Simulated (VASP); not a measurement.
Input of a VASP 6.6.1 run:

Contents of INCAR:

```
SYSTEM = CoPdO2
ALGO = Normal
EDIFF = 1E-6
EDIFFG = -0.002
ENCUT = 520
GGA = PE
IBRION = 2
ISIF = 2
ISMEAR = 1
LASPH = .True.
LCHARG = .False.
LREAL = .False.
LWAVE = .False.
NELM = 80
NSW = 80
PREC = Accurate
SIGMA = 0.2
```

Contents of KPOINTS:

```
k-points
0
Gamma
  8 8 8
  0 0 0
```

File POSCAR:

```
CoPdO2
1.0
    1.4153000000      0.8171238360      5.9153333333
   -1.4153000000      0.8171238360      5.9153333333
    0.0000000000     -1.6342476720      5.9153333333
Co Pd O
1 1 2
Direct
    0.5000000000      0.5000000000      0.5000000000
    0.0000000000      0.0000000000      0.0000000000
    0.8875240000      0.8875240000      0.8875240000
    0.1124760000      0.1124760000      0.1124760000
```

Potentials or basis: VASP PAW PBE potentials, release 64 (Co, Pd, O).

The run is started by

```sh
$ cat potpaw_PBE.64/Co/POTCAR potpaw_PBE.64/Pd/POTCAR potpaw_PBE.64/O/POTCAR > POTCAR
$ mpirun -np 1 vasp_std > vasp.out
```

(1) What does it give for the energy gained by relaxing?

(2) Predict the band gap on the k mesh.

Answers

(1) 0.0 meV/atom.

(2) zero (an odd number of electrons rules out a gap without spin polarisation).

Caveat: an odd number of electrons without spin polarisation forces a metal; a magnetic or distorted state may lie lower; the run has no spin polarisation; semilocal functionals often make such compounds metallic where correlation or magnetic order opens a gap, which also shifts bond lengths.

The PBE relaxation behind this (4 atoms in its input) needed 4 min (wall time) on one MPI rank of Intel Xeon Platinum 8488C (Sapphire Rapids). The host was shared with other jobs, which can slow a run.
